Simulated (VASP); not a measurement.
# InP (R3m) in VASP: single point with PBEsol

Aim: the single point of InP with PBEsol.

Program: VASP 6.6.1. These are calculated values, not measurements. Logs are shortened: lines on timing, memory, paths and dates and some standing lists are left out, and cuts for length are marked.

### Step 1. The cell of the first run

The structure is trigonal, space group R3m (No. 160). Conventional cell: a = 4.198 Å, b = 4.198 Å, c = 10.121 Å, α = 90.00°, β = 90.00°, γ = 120.00°. In (site symmetry 3m) has 4 P at 2.55 to 2.56 Å within 3.4 Å. Within 3.4 Å of P (site symmetry 3m) lie 4 In at 2.55 to 2.56 Å.

### Step 2. Single point, PBEsol

Input file INCAR:

```
PREC = Accurate ; ENCUT = 500
EDIFF = 1E-6 ; ISMEAR = 0
SIGMA = 0.01 ; LREAL = False
LASPH = True ; NELM = 120
ALGO = Normal ; ISIF = 2
LWAVE = False ; LCHARG = False
GGA = PS ; NBANDS = 16
GGA_COMPAT = False
```

Input file KPOINTS:

```
Automatic mesh
0
Gamma
  6 6 6
```

Input file POSCAR:

```
InP
1.0
   -0.0313513400      2.9372286619      2.9372286619
    2.9372286619     -0.0313513400      2.9372286619
    2.9372286619      2.9372286619     -0.0313513400
In P
1 1
Direct
   -0.0008952617     -0.0008952617     -0.0008952617
    0.2508952617      0.2508952617      0.2508952617
```

Potentials or basis: VASP PAW PBE potentials, release 64 (In_d, P).

On the command line:

```sh
$ cat potpaw_PBE.64/In_d/POTCAR potpaw_PBE.64/P/POTCAR > POTCAR
$ mpirun -np 1 vasp_std > vasp.out
```

OUTCAR:

```text
PREC = Accurate
   ENCUT = 500
   EDIFF = 1E-6
   ISMEAR = 0
   LREAL = False
   LASPH = True
   NELM = 120
   ISIF = 2
   GGA = PS

 ion  position               nearest neighbor table
   1  0.999  0.999  0.999-   2 2.55   2 2.56   2 2.56   2 2.56
   2  0.251  0.251  0.251-   1 2.55   1 2.56   1 2.56   1 2.56

  LATTYP: Found a trigonal (rhomboedric) cell.
 ALAT       =     4.1539869199
 COS(alpha) =     0.4892983447

  Lattice vectors:

 A1 = (  -0.0313513400,   2.9372286619,   2.9372286619)
 A2 = (   2.9372286619,  -0.0313513400,   2.9372286619)
 A3 = (   2.9372286619,   2.9372286619,  -0.0313513400)

Analysis of symmetry for initial positions (statically):
=====================================================================
 Subroutine PRICEL returns:
 Original cell was already a primitive cell.

 Routine SETGRP: Setting up the symmetry group for a
 trigonal (rhombohedral) supercell.

 Subroutine GETGRP returns: Found  6 space group operations
 (whereof  6 operations were pure point group operations)
 out of a pool of 12 trial point group operations.

The static configuration has the point symmetry C_3v.

Analysis of symmetry for dynamics (positions and initial velocities):
=====================================================================
 Subroutine PRICEL returns:
 Original cell was already a primitive cell.

 Routine SETGRP: Setting up the symmetry group for a
 trigonal (rhombohedral) supercell.

 Subroutine GETGRP returns: Found  6 space group operations
 (whereof  6 operations were pure point group operations)
 out of a pool of 12 trial point group operations.

The dynamic configuration has the point symmetry C_3v.

 Subroutine INISYM returns: Found  6 space group operations
 (whereof  6 operations are pure point group operations),
 and found     1 'primitive' translations

----------------------------------------------------------------------------------------

                                     Primitive cell

  volume of cell :      51.4922

  direct lattice vectors                    reciprocal lattice vectors
    -0.031351340  2.937228662  2.937228662    -0.167526978  0.169334417  0.169334417
     2.937228662 -0.031351340  2.937228662     0.169334417 -0.167526978  0.169334417
     2.937228662  2.937228662 -0.031351340     0.169334417  0.169334417 -0.167526978

  length of vectors
     4.153986920  4.153986920  4.153986920     0.292256014  0.292256014  0.292256014

  position of ions in fractional coordinates (direct lattice)
     0.999104738  0.999104738  0.999104738
     0.250895262  0.250895262  0.250895262

  ion indices of the primitive-cell ions
   primitive index   ion index
                 1           1
                 2           2

----------------------------------------------------------------------------------------

 KPOINTS: Automatic mesh

Automatic generation of k-mesh.
 Grid dimensions read from file:
 generate k-points for:    6    6    6

 Generating k-lattice:

  Cartesian coordinates                     Fractional coordinates (reciprocal lattice)
    -0.027921163  0.028222403  0.028222403     0.166666667  0.000000000 -0.000000000
     0.028222403 -0.027921163  0.028222403     0.000000000  0.166666667 -0.000000000
     0.028222403  0.028222403 -0.027921163     0.000000000  0.000000000  0.166666667

  Length of vectors
     0.048709336  0.048709336  0.048709336

  Shift w.r.t. Gamma in fractional coordinates (k-lattice)
     0.000000000  0.000000000  0.000000000

 Subroutine IBZKPT returns following result:
 ===========================================

 Found     32 irreducible k-points:

 Following reciprocal coordinates:
            Coordinates               Weight
  0.000000  0.000000  0.000000      1.000000
  0.166667  0.000000  0.000000      6.000000
  0.333333 -0.000000 -0.000000      6.000000
  0.500000  0.000000 -0.000000      3.000000
  0.166667  0.166667 -0.000000      6.000000
  0.333333  0.166667 -0.000000     12.000000
[... 16 lines left out ...]
  0.500000  0.500000  0.166667      6.000000
 -0.333333  0.500000  0.166667     12.000000
 [... further k-points ...]
   k-points           NKPTS =     32   k-points in BZ     NKDIM =     32   number of bands    NBANDS=     16
   number of dos      NEDOS =    301   number of ions     NIONS =      2
   total plane-waves  NPLWV =  27000
   dimension x,y,z NGX =    30 NGY =   30 NGZ =   30
   dimension x,y,z NGXF=    60 NGYF=   60 NGZF=   60
   ions per type =               1   1
   NGX,Y,Z   is equivalent  to a cutoff of  12.01, 12.01, 12.01 a.u.
   NGXF,Y,Z  is equivalent  to a cutoff of  24.01, 24.01, 24.01 a.u.
 SYSTEM =  unknown system
   PREC   = accura    normal or accurate (medium, high low for compatibility)
   ISTART =      0    job   : 0-new  1-cont  2-samecut
   ICHARG =      2    charge: 1-file 2-atom 10-const
   ISPIN  =      1    spin polarized calculation?
   LNONCOLLINEAR =      F non collinear calculations
   LSORBIT =      F    spin-orbit coupling
   LASPH  =      T    aspherical Exc in radial PAW
   ENCUT  =  500.0 eV  36.75 Ry    6.06 a.u.   7.57  7.57  7.57*2*pi/ulx,y,z
   NELM   =    120;   NELMIN=  2; NELMDL= -5     # of ELM steps
   EDIFF  = 0.1E-05   stopping-criterion for ELM
   LREAL  =      F    real-space projection
   EDIFFG = 0.1E-04   stopping-criterion for IOM
   NSW    =      0    number of steps for IOM
   IBRION =     -1    ionic relax: 0-MD 1-quasi-New 2-CG
   NFREE  =      0    steps in history (QN), initial steepest desc. (CG)
   ISIF   =      2    stress and relaxation
   ISYM   =      2    0-nonsym 1-usesym 2-fastsym
   POTIM  = 0.5000    time-step for ionic-motion
   TEBEG  =    0.0;   TEEND  =   0.0 temperature during run
   PSTRESS=    0.0 pullay stress
   NELECT =      18.0000    total number of electrons
   NUPDOWN=      -1.0000    fix difference up-down
   EMIN   =  10.00;   EMAX   =-10.00  energy-range for DOS
   EFERMI =   0.00;   METHOD = LEGACY
   ISMEAR =     0;   SIGMA  =   0.01  broadening in eV -4-tet -1-fermi 0-gaus
   EFERMI_NEDOS =   21; number of points for ismear=-14 and -15
   IALGO  =     38    algorithm
   IMIX   =      4    mixing-type and parameters
     AMIX     =   0.40;   BMIX     =  1.00
     AMIX_MAG =   1.60;   BMIX_MAG =  1.00
  volume/ion in A,a.u.               =      25.75       173.74
  Fermi-wavevector in a.u.,A,eV,Ry     =   1.153237  2.179302 18.095145  1.329956
  Thomas-Fermi vector in A             =   2.289882
   LORBIT       =      0    0 simple, 1 ext, 2 COOP (PROOUT), +10 PAW based schemes
   GGA     = PS    functional components
   LHFCALC =     F    Hartree Fock is set to
   AEXX    =    0.0000 exact exchange contribution
   IVDW    =     0    specifies the selected vdW correction
   LEPSILON=     F    determine dielectric tensor
   LRPA    =     F    only Hartree local field effects (RPA)
 non-spin polarized calculation
 Gauss-broadening in eV      SIGMA  =   0.01
  energy-cutoff  :      500.00
  volume of cell :       51.49
 maximum number of plane-waves:      1327
   NGX = 15   NGY = 15   NGZ = 15

 number of electron      17.9999996 magnetization

 Free energy of the ion-electron system (eV)
  ---------------------------------------------------
  ext. energy  EPLUGINS =         0.00000000
  ---------------------------------------------------
  free energy    TOTEN  =        -9.13876788 eV

  energy without entropy =       -9.13876788  energy(sigma->0) =       -9.13876788

 E-fermi :   5.0344     XC(G=0):  -9.3770

 val. band max:        4.9159356223   @ k =   0.0000   0.0000   0.0000
 cond. band min:       5.3378209438   @ k =   0.0000   0.0000   0.0000
 fundamental gap:      0.4218853215
 Fermi energy:         5.0344137962

 k-point     1 :       0.0000    0.0000    0.0000
  band No.  band energies     occupation
      1      -9.2607      2.00000
      2      -9.2598      2.00000
      3      -9.2598      2.00000
      4      -9.1171      2.00000
      5      -9.1171      2.00000
      6      -6.5414      2.00000
[... 8 lines left out ...]
     15      14.2420      0.00000
     16      14.2420      0.00000

 k-point     2 :       0.1667    0.0000    0.0000
  band No.  band energies     occupation
      1      -9.2888      2.00000
      2      -9.2490      2.00000
      3      -9.2484      2.00000
      4      -9.1170      2.00000
      5      -9.1163      2.00000
      6      -6.2393      2.00000
[... 8 lines left out ...]
     15      13.4429      0.00000
     16      14.0690      0.00000

 k-point     3 :       0.3333   -0.0000   -0.0000
  band No.  band energies     occupation
      1      -9.3428      2.00000
      2      -9.2306      2.00000
      3      -9.2302      2.00000
      4      -9.1120      2.00000
      5      -9.1096      2.00000
      6      -5.4604      2.00000
[... 8 lines left out ...]
     15      13.7571      0.00000
     16      13.9682      0.00000

 k-point     4 :       0.5000    0.0000   -0.0000
  band No.  band energies     occupation
      1      -9.3683      2.00000
      2      -9.2243      2.00000
      3      -9.2240      2.00000
      4      -9.1065      2.00000
      5      -9.1032      2.00000
      6      -4.8833      2.00000
[... 8 lines left out ...]
     15      15.2619      0.00000
     16      15.4954      0.00000
[... 324 lines left out ...]
 k-point    22 :      -0.1667    0.3333    0.1667
  band No.  band energies     occupation
      1      -9.3819      2.00000
      2      -9.2097      2.00000
      3      -9.1917      2.00000
      4      -9.1353      2.00000
      5      -9.1005      2.00000
      6      -4.8510      2.00000
[... 8 lines left out ...]
     15      15.6774      0.00000
     16      16.3844      0.00000

 k-point    23 :       0.5000    0.5000    0.1667
  band No.  band energies     occupation
      1      -9.4136      2.00000
      2      -9.1858      2.00000
      3      -9.1737      2.00000
      4      -9.1496      2.00000
      5      -9.0910      2.00000
      6      -4.4242      2.00000
[... 8 lines left out ...]
     15      15.7163      0.00000
     16      16.7879      0.00000

 k-point    24 :      -0.3333    0.5000    0.1667
  band No.  band energies     occupation
      1      -9.4111      2.00000
      2      -9.1926      2.00000
      3      -9.1692      2.00000
      4      -9.1438      2.00000
      5      -9.0965      2.00000
      6      -4.1704      2.00000
[... 8 lines left out ...]
     15      15.9809      0.00000
     16      16.6753      0.00000

 [... further k-points ...]

------------------------ aborting loop because EDIFF is reached ----------------------------------------

  FORCE on cell =-STRESS in cart. coord.  units (eV):
  Direction    XX          YY          ZZ          XY          YZ          ZX
  --------------------------------------------------------------------------------------
  -------------------------------------------------------------------------------------
  Total       -0.2967127     -0.2967127     -0.2967127      0.1438531      0.1438531      0.1438531
  in kB       -9.2322046     -9.2322046     -9.2322046      4.4759834      4.4759834      4.4759834
  external PRESSURE =      -9.2322046 kB  Pullay stress =       0.0000000 kB

 VOLUME and BASIS-vectors are now :
 -----------------------------------------------------------------------------
  energy-cutoff  :      500.00
  volume of cell :       51.49
      direct lattice vectors                 reciprocal lattice vectors
    -0.031351340  2.937228662  2.937228662    -0.167526978  0.169334417  0.169334417
     2.937228662 -0.031351340  2.937228662     0.169334417 -0.167526978  0.169334417
     2.937228662  2.937228662 -0.031351340     0.169334417  0.169334417 -0.167526978

 POSITION                                       TOTAL-FORCE (eV/Angst)
 -----------------------------------------------------------------------------------
      5.83787      5.83787      5.83787         0.000792      0.000792      0.000792
      1.46601      1.46601      1.46601        -0.000792     -0.000792     -0.000792
 -----------------------------------------------------------------------------------
    total drift:                                0.000043      0.000043      0.000043

  FREE ENERGIE OF THE ION-ELECTRON SYSTEM (eV)
  ---------------------------------------------------
  free  energy   TOTEN  =        -9.1387678758 eV

  energy  without entropy=       -9.1387678758  energy(sigma->0) =       -9.13876788
```

It took 19 s on 1 thread of Intel Xeon Platinum 8488C (Sapphire Rapids), shared host; peak memory 0.17 GiB.

What came out:

```yaml
Free_energy: -9.1388 eV
Pressure: -0.9 GPa
Band_gap_on_the_k_mesh: 0.42 eV
```

Levels at points of the mesh, in eV from the valence-band top:
```
           k point  band 5  band 6  band 7  band 8  band 9  band 10  band 11  band 12  band 13  band 14
(0.00, 0.00, 0.00)  -14.03  -11.46   -0.10   -0.10    0.00     0.42     3.89     3.89     4.07     8.18
(0.50, 0.00, 0.00)  -14.02   -9.80   -5.76   -1.03   -0.96     1.32     4.67     4.71     6.84     9.13
(0.50, 0.50, 0.00)  -14.00   -9.14   -5.78   -2.40   -2.29     1.59     2.11     8.85     9.31     9.34
(0.50, 0.50, 0.50)  -14.02   -9.73   -5.71   -1.08   -1.08     1.15     4.59     4.59     6.82     9.18
```

Caveat: the PAW data sets were made with another functional, which shifts forces and pressure a little; spin-orbit coupling is left out, which moves the levels of the heavy elements.
